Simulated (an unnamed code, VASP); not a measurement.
# One calculation of CdTe, two programs

The input POSCAR:

```
CdTe
1.0
    0.0163997756      3.2799551159      3.2799551159
    3.2799551159      0.0163997756      3.2799551159
    3.2963548915      3.2963548915      0.0000000000
Cd Te
1 1
Direct
    0.0009837482      0.0009837482     -0.0009837482
    0.2490162518      0.2490162518      0.2509837482
```

The input INCAR.step1:

```
SYSTEM = CdTe
PREC = Accurate
ENCUT = 520
EDIFF = 1E-5
ISMEAR = 0
SIGMA = 0.01
LREAL = .False.
LASPH = .True.
NELM = 80
ALGO = Normal
ISIF = 2
LWAVE = .True.
LCHARG = .False.
GGA = PE
NBANDS = 16
```

INCAR.step2

```
SYSTEM = CdTe
PREC = Accurate
ENCUT = 520
EDIFF = 1E-7
ISMEAR = 0
SIGMA = 0.01
LREAL = .False.
LASPH = .True.
NELM = 80
ALGO = Normal
ISIF = 2
LWAVE = .False.
LCHARG = .False.
GGA = PE
LHFCALC = .True.
HFSCREEN = 0.2079
PRECFOCK = Normal
ISTART = 1
NBANDS = 16
```

The input KPOINTS:

```
regular mesh
0
Gamma
  4 4 4
  0 0 0
```

Input for the unnamed code:

```yaml
crystal:
  lattice:
    - [0.0163997756, 3.2799551159, 3.2799551159]
    - [3.2799551159, 0.0163997756, 3.2799551159]
    - [3.2963548915, 3.2963548915, 0.0]
  atoms:
    - { symbol: Cd, position: [0.0009837482, 0.0009837482, -0.0009837482] }
    - { symbol: Te, position: [0.2490162518, 0.2490162518, 0.2509837482] }
kpoints:
  mp_grid: { grid: [4, 4, 4] }
  band_path:
    path:
      - [0.0, 0.0, 0.0]
      - [-0.5, -0.5, 0.0]
      - [-0.375, -0.375, 0.25]
      - [-0.375, 0.0, 0.375]
      - [0.0, 0.0, 0.5]
      - [-0.5, -0.25, 0.25]
    npoints: 1
hamiltonian:
  xc: hse06
scf:
  occupations: { method: fixed }
  n_extra_bands: 4
output:
  forces: true
  stress: true
  eigenvalues: true
```

Change from the starting cell: shear_xy strain +1.0%.

Alike in both runs: task single point; functional HSE06; k mesh 4 × 4 × 4; no spin polarisation.

```csv
,VASP,unnamed code
version,VASP 6.6.1,unnamed code
potentials or method,"VASP PAW PBE potentials, release 64 (Cd, Te)","plane waves, PAW"
plane-wave cutoff (eV),520,420
occupations,"gaussian, width 0.01 eV",fixed
valence electrons in the cell,18,36
```

```tsv
	VASP	unnamed code	unnamed code less VASP
gap on the k mesh at the Fermi level (eV)	1.42	1.50	+0.083
pressure (GPa)	0.2	0.2	-0.01
traceless stress, the component that is largest in VASP (GPa)	-0.20	-0.20	0.000
```

VASP's potentials hold 18 valence electrons a cell and the unnamed code's 36, so a difference there can come from the potentials and not from the codes. The unnamed code's warnings: stress exchange threshold loose, stress scf threshold loose.

Neither program's run includes spin-orbit coupling.

Time and hardware:

- unnamed code: 12 s of wall time on 4 threads of an Intel Xeon 6975P-C (Granite Rapids), started by `dft run input.yaml --threads 4 --pin off --max-ram 4608MiB --backend cpu --events-out ev --progress --plain --runs-dir out`.

Each run was timed once on a shared host, so it is rough. A time includes anything else that the run computed. The unnamed code was a development build. These times show the scale of the cost.
